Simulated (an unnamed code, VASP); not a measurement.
## Two plane-wave programs on In2TeH2

```xyz
5
Lattice="-2.2607 2.2607 4.8943 2.2607 -2.2607 4.8943 2.2607 2.2607 -4.8943" Properties=species:S:1:pos:R:3 pbc="T T T"
In    0.0000    2.2607    2.4472
In    2.2607    0.0000    2.4472
Te    0.0000    0.0000    0.0000
H     0.0000    0.0000    6.7636
H     0.0000    0.0000    3.0250
```

Alike in both runs: task single point; functional PBE; k mesh 12 × 12 × 12; occupations gaussian, width 0.1 eV; no spin polarisation.

|  | VASP | unnamed code |
| --- | --- | --- |
| version | VASP 6.6.1 | unnamed code |
| potentials or method | VASP PAW PBE potentials, release 64 (In_d, Te, H) | scalar-relativistic, plane waves, PAW |
| plane-wave cutoff (eV) | 500 | 420 |
| valence electrons in the cell | 34 | 44 |

|  | VASP | unnamed code | unnamed code less VASP |
| --- | --- | --- | --- |
| gap on the k mesh at the Fermi level (eV) | none | none | - |
| pressure (GPa) | 0.0 | 0.0 | +0.05 |

A gap of «none» marks a metal or a gap that the smearing closes. VASP's potentials hold 34 valence electrons a cell and the unnamed code's 44, so a difference there can come from the potentials and not from the codes.

Spin-orbit coupling is off throughout.

How long it took:

- unnamed code: 90 s of wall time on 1 thread of an Arm Neoverse V2, started by `dft run input.yaml --threads 1 --pin off --max-ram 2560MiB --backend cpu --events-out ev --progress --plain --runs-dir out`.

Each time is that of a single run on a host shared with other jobs, which can slow it. A time includes anything else that the run computed. The unnamed code was a development build. These times show the scale of the cost.
